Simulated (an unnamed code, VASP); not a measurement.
# Two plane-wave programs on Sr3Al2O

INCAR

```
SYSTEM = Sr3Al2O
PREC = Accurate ; ENCUT = 600
EDIFF = 1E-6 ; ISMEAR = 0
SIGMA = 0.1 ; LREAL = .FALSE.
LASPH = .TRUE. ; NELM = 100
ALGO = Normal ; ISIF = 3
LWAVE = .FALSE. ; LCHARG = .FALSE.
GGA = PE ; IBRION = 2
NSW = 90 ; EDIFFG = -0.04
```

File KPOINTS:

```
regular mesh
0
G
  6 6 4
  0 0 0
```

File POSCAR:

```
Sr3Al2O
1.0
    4.2105845300      0.0000000000      0.0000000000
   -2.1052922600      3.6464731700      0.0000000000
    0.0000000000      0.0000000000      7.3399737300
Sr Al O
3 2 1
Direct
    0.6666666700      0.3333333300      0.3529343000
    0.3333333300      0.6666666700      0.6470657000
    0.0000000000      0.0000000000      0.5000000000
    0.6666666700      0.3333333300      0.6902344200
    0.3333333300      0.6666666700      0.3097655800
    0.0000000000      0.0000000000      0.0000000000
```

Input for the unnamed code:

```yaml
crystal:
  lattice:
    - [4.21058453, 0.0, 0.0]
    - [-2.10529226, 3.64647317, 0.0]
    - [0.0, 0.0, 7.33997373]
  atoms:
    - { symbol: Sr, position: [0.66666667, 0.33333333, 0.3529343] }
    - { symbol: Sr, position: [0.33333333, 0.66666667, 0.6470657] }
    - { symbol: Sr, position: [0.0, 0.0, 0.5] }
    - { symbol: Al, position: [0.66666667, 0.33333333, 0.69023442] }
    - { symbol: Al, position: [0.33333333, 0.66666667, 0.30976558] }
    - { symbol: O, position: [0.0, 0.0, 0.0] }
basis:
  ecutwfc: 420
kpoints:
  mp_grid: { grid: [6, 6, 4] }
hamiltonian:
  xc: pbe
scf:
  occupations: { method: gaussian, width: 0.1 }
  lower_state_search: "off"
output:
  forces: true
  stress: true
  eigenvalues: true
relax:
  adjacent_minimum: "off"
  f_tol: 0.04
  max_steps: 70
  cell: { stress_tol: 0.4 }
```

Change from the starting cell: species swapped into the Eu2H3Br type (P-3m1, No. 164).

Alike in both runs: task relaxation of cell and atoms; functional PBE; k mesh 6 × 6 × 4; occupations gaussian, width 0.1 eV; no spin polarisation.

|  | VASP | unnamed code |
| --- | --- | --- |
| version | VASP 6.6.1 | unnamed code |
| potentials or method | VASP PAW PBE potentials, release 64 (Sr_sv, Al, O), cutoff 600 eV | scalar-relativistic, plane waves, PAW |
| valence electrons in the cell | 42 | 42 |

VASP gave:

| Quantity | Value |
| --- | --- |
| gap on the k mesh at the Fermi level, each at its own relaxed structure (eV) | 0.17 |
| relaxed volume (Å³/atom) | 25.96 |
| relaxed cell length with the largest relative difference (Å) | 5.063 |

Q: Which values does the unnamed code return?

A: gap on the k mesh at the Fermi level, each at its own relaxed structure (eV): 0.16; relaxed volume (Å³/atom): 25.90; relaxed cell length with the largest relative difference (Å): 5.054.

Noted on VASP's run: the volume moved by over 15 %.

Run times:

|  | unnamed code | VASP |
| --- | --- | --- |
| wall time | 196 s | not given |
| run on | 1 thread | 1 core |
| processor | Intel Xeon at 2.5 GHz (Skylake/Cascade Lake) | Intel Xeon 6975P-C (Granite Rapids) |
| launch command | `dft run input.yaml --threads 1 --pin off --max-ram 2560MiB --backend cpu --events-out ev --progress --plain --runs-dir out` | `mpirun -np 1 vasp_std > vasp.out` |

Each run was timed once on a shared host, so it is rough. The unnamed code's time covers its whole relaxation, of 19 steps. The unnamed code was a development build.
